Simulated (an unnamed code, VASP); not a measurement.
NiGe in VASP and in the unnamed code

```
Ni Ge
1.0
     5.30058    0.00000    0.00000
    -2.65029    4.59044    0.00000
     0.00000    0.00000    4.55577
Ni Ge
3 3
Cartesian
  2.6503 0.0000 2.2779
  -1.3251 2.2952 2.2779
  1.3251 2.2952 2.2779
  2.6503 0.0000 0.0000
  -1.3251 2.2952 0.0000
  1.3251 2.2952 0.0000
```

Alike in both runs: functional PBE; k mesh 12 × 12 × 8; occupations gaussian, width 0.1 eV; no spin polarisation.

The unnamed code relaxed the structure, and its values are those at the end. VASP's run is a single point on that final structure, the one shown.

|  | VASP | unnamed code |
| --- | --- | --- |
| version | VASP 6.6.1 | unnamed code |
| potentials or method | VASP PAW PBE potentials, release 64 (Ni, Ge_d) | scalar-relativistic, plane waves, PAW |
| plane-wave cutoff (eV) | 600 | 420 |
| valence electrons in the cell | 72 | 96 |

```tsv
	VASP	unnamed code	unnamed code less VASP
gap on the k mesh at the Fermi level (eV)	none	none	-
pressure (GPa)	0.1	0.0	-0.16
```

A gap of «none» marks a metal or a gap that the smearing closes. VASP's potentials hold 72 valence electrons a cell and the unnamed code's 96, so a difference there can come from the potentials and not from the codes.

Cost of the runs:

- unnamed code: 191 s of wall time on 1 thread of an Arm Neoverse V1, started by `dft run input.yaml --threads 1 --pin off --max-ram 2560MiB --backend cpu --events-out ev --progress --plain --runs-dir out`.

Each time is that of a single run on a host shared with other jobs, which can slow it. The unnamed code's time covers its whole relaxation, of 4 steps. The unnamed code was a development build. These times show the scale of the cost.
